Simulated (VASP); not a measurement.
# Ga (Fm-3m) in VASP: single point with LDA

Aim: the single point of Ga with LDA.

Everything below comes from runs of VASP 6.6.1. Logs are shortened: lines on timing, memory, paths and dates and some standing lists are left out, and cuts for length are marked.

### Step 1. The cell of the first run

The structure is cubic, space group Fm-3m (No. 225). Conventional cell: a = 6.618 Å, b = 6.618 Å, c = 6.618 Å, α = 90.00°, β = 90.00°, γ = 90.00°. Ga (site symmetry -43m) has 10 Ga at 2.87 to 3.31 Å within 3.8 Å. Ga (site symmetry m-3m) has 8 Ga at 2.87 Å within 3.8 Å.

### Step 2. Single point, LDA

Input file INCAR:

```
SYSTEM = Ga
ALGO = Normal ; EDIFF = 1E-6
ENCUT = 500 ; GGA_COMPAT = .FALSE.
ISIF = 2 ; ISMEAR = -1
LASPH = .TRUE. ; LCHARG = .FALSE.
LREAL = .FALSE. ; LWAVE = .FALSE.
NBANDS = 26 ; NELM = 120
PREC = Accurate ; SIGMA = 0.1
```

Input file KPOINTS:

```
k-points
0
G
  6 6 6
  0 0 0
```

Input file POSCAR:

```
Ga
1.0
    0.0000000000      3.3092200000      3.3092200000
    3.3092200000      0.0000000000      3.3092200000
    3.3092200000      3.3092200000      0.0000000000
Ga
3
Direct
    0.2500000000      0.2500000000      0.2500000000
    0.7500000000      0.7500000000      0.7500000000
    0.5000000000      0.5000000000      0.5000000000
```

Potentials or basis: VASP PAW LDA potentials, release 64 (Ga_d).

Launch:

```
cat potpaw_LDA.64/Ga_d/POTCAR > POTCAR
mpirun -np 1 vasp_std > vasp.out
```

OUTCAR:

```text
SYSTEM = Ga
   EDIFF = 1E-6
   ENCUT = 500
   ISIF = 2
   ISMEAR = -1
   LASPH = .TRUE.
   LREAL = .FALSE.
   NELM = 120
   PREC = Accurate

 ion  position               nearest neighbor table
   1  0.250  0.250  0.250-   3 2.87   3 2.87   3 2.87   3 2.87
   2  0.750  0.750  0.750-   3 2.87   3 2.87   3 2.87   3 2.87
   3  0.500  0.500  0.500-   1 2.87   1 2.87   1 2.87   1 2.87   2 2.87   2 2.87   2 2.87   2 2.87

  LATTYP: Found a face centered cubic cell.
 ALAT       =     6.6184400000

  Lattice vectors:

 A1 = (   0.0000000000,   3.3092200000,   3.3092200000)
 A2 = (   3.3092200000,   0.0000000000,   3.3092200000)
 A3 = (   3.3092200000,   3.3092200000,   0.0000000000)

Analysis of symmetry for initial positions (statically):
=====================================================================
 Subroutine PRICEL returns:
 Original cell was already a primitive cell.

 Routine SETGRP: Setting up the symmetry group for a
 face centered cubic supercell.

 Subroutine GETGRP returns: Found 48 space group operations
 (whereof 48 operations were pure point group operations)
 out of a pool of 48 trial point group operations.

The static configuration has the point symmetry O_h .

Analysis of symmetry for dynamics (positions and initial velocities):
=====================================================================
 Subroutine PRICEL returns:
 Original cell was already a primitive cell.

 Routine SETGRP: Setting up the symmetry group for a
 face centered cubic supercell.

 Subroutine GETGRP returns: Found 48 space group operations
 (whereof 48 operations were pure point group operations)
 out of a pool of 48 trial point group operations.

The dynamic configuration has the point symmetry O_h .

 Subroutine INISYM returns: Found 48 space group operations
 (whereof 48 operations are pure point group operations),
 and found     1 'primitive' translations

----------------------------------------------------------------------------------------

                                     Primitive cell

  volume of cell :      72.4781

  direct lattice vectors                    reciprocal lattice vectors
     0.000000000  3.309220000  3.309220000    -0.151093007  0.151093007  0.151093007
     3.309220000  0.000000000  3.309220000     0.151093007 -0.151093007  0.151093007
     3.309220000  3.309220000  0.000000000     0.151093007  0.151093007 -0.151093007

  length of vectors
[... 73 lines left out ...]
   ENCUT  =  500.0 eV  36.75 Ry    6.06 a.u.   8.53  8.53  8.53*2*pi/ulx,y,z
   NELM   =    120;   NELMIN=  2; NELMDL= -5     # of ELM steps
   EDIFF  = 0.1E-05   stopping-criterion for ELM
   LREAL  =      F    real-space projection
   EDIFFG = 0.1E-04   stopping-criterion for IOM
   NSW    =      0    number of steps for IOM
   IBRION =     -1    ionic relax: 0-MD 1-quasi-New 2-CG
   NFREE  =      0    steps in history (QN), initial steepest desc. (CG)
   ISIF   =      2    stress and relaxation
   ISYM   =      2    0-nonsym 1-usesym 2-fastsym
   POTIM  = 0.5000    time-step for ionic-motion
   TEBEG  =    0.0;   TEEND  =   0.0 temperature during run
   PSTRESS=    0.0 pullay stress
   NELECT =      39.0000    total number of electrons
   NUPDOWN=      -1.0000    fix difference up-down
   EMIN   =  10.00;   EMAX   =-10.00  energy-range for DOS
   EFERMI =   0.00;   METHOD = LEGACY
   ISMEAR =    -1;   SIGMA  =   0.10  broadening in eV -4-tet -1-fermi 0-gaus
   EFERMI_NEDOS =   21; number of points for ismear=-14 and -15
   IALGO  =     38    algorithm
   IMIX   =      4    mixing-type and parameters
     AMIX     =   0.40;   BMIX     =  1.00
     AMIX_MAG =   1.60;   BMIX_MAG =  1.00
  volume/ion in A,a.u.               =      24.16       163.04
  Fermi-wavevector in a.u.,A,eV,Ry     =   1.331560  2.516283 24.123836  1.773052
  Thomas-Fermi vector in A             =   2.460562
   LORBIT       =      0    0 simple, 1 ext, 2 COOP (PROOUT), +10 PAW based schemes
   GGA     = CA    functional components
   LHFCALC =     F    Hartree Fock is set to
   AEXX    =    0.0000 exact exchange contribution
   IVDW    =     0    specifies the selected vdW correction
   LEPSILON=     F    determine dielectric tensor
   LRPA    =     F    only Hartree local field effects (RPA)
 non-spin polarized calculation
  energy-cutoff  :      500.00
  volume of cell :       72.48
 maximum number of plane-waves:      1868
 NGX is ok and might be reduce to    36
   NGX = 17   NGY = 17   NGZ = 17

 number of electron      39.0000017 magnetization

 Free energy of the ion-electron system (eV)
  ---------------------------------------------------
  ext. energy  EPLUGINS =         0.00000000
  ---------------------------------------------------
  free energy    TOTEN  =       -10.16505705 eV

  energy without entropy =      -10.11330571  energy(sigma->0) =      -10.13918138

 E-fermi :   3.0355     XC(G=0):  -9.9648

 val. band max:        2.9935558715   @ k =  -0.3333   0.1667   0.0000
 cond. band min:       3.2699702237   @ k =   0.5000   0.3333   0.1667
 fundamental gap:      0.2764143523
 Fermi energy:         3.0354931847

 k-point     1 :       0.0000    0.0000    0.0000
  band No.  band energies     occupation
      1     -11.8377      2.00000
      2     -11.8377      2.00000
      3     -11.7840      2.00000
      4     -11.7840      2.00000
      5     -11.7840      2.00000
      6     -11.7498      2.00000
[... 453 lines left out ...]
     25      10.5091      0.00000
     26      11.1499      0.00000

------------------------ aborting loop because EDIFF is reached ----------------------------------------

  FORCE on cell =-STRESS in cart. coord.  units (eV):
  Direction    XX          YY          ZZ          XY          YZ          ZX
  --------------------------------------------------------------------------------------
  -------------------------------------------------------------------------------------
  Total       -3.7635043     -3.7635043     -3.7635043      0.0000000      0.0000000     -0.0000000
  in kB      -83.1947798    -83.1947798    -83.1947798      0.0000000      0.0000000     -0.0000000
  external PRESSURE =     -83.1947798 kB  Pullay stress =       0.0000000 kB

 VOLUME and BASIS-vectors are now :
 -----------------------------------------------------------------------------
  energy-cutoff  :      500.00
  volume of cell :       72.48
      direct lattice vectors                 reciprocal lattice vectors
     0.000000000  3.309220000  3.309220000    -0.151093007  0.151093007  0.151093007
     3.309220000  0.000000000  3.309220000     0.151093007 -0.151093007  0.151093007
     3.309220000  3.309220000  0.000000000     0.151093007  0.151093007 -0.151093007

 POSITION                                       TOTAL-FORCE (eV/Angst)
 -----------------------------------------------------------------------------------
      1.65461      1.65461      1.65461         0.000000      0.000000      0.000000
      4.96383      4.96383      4.96383        -0.000000     -0.000000     -0.000000
      3.30922      3.30922      3.30922        -0.000000     -0.000000     -0.000000
 -----------------------------------------------------------------------------------
    total drift:                                0.000000      0.000000      0.000000

  FREE ENERGIE OF THE ION-ELECTRON SYSTEM (eV)
  ---------------------------------------------------
  free  energy   TOTEN  =       -10.1650570533 eV

  energy  without entropy=      -10.1133057072  energy(sigma->0) =      -10.13918138
```

Wall time 33 s (1 thread of Intel Xeon Platinum 8259CL at 2.50GHz (Skylake/Cascade Lake), shared host); peak memory 0.17 GiB.

Results:

```yaml
Free_energy: -10.1651 eV
Pressure: -8.3 GPa
```
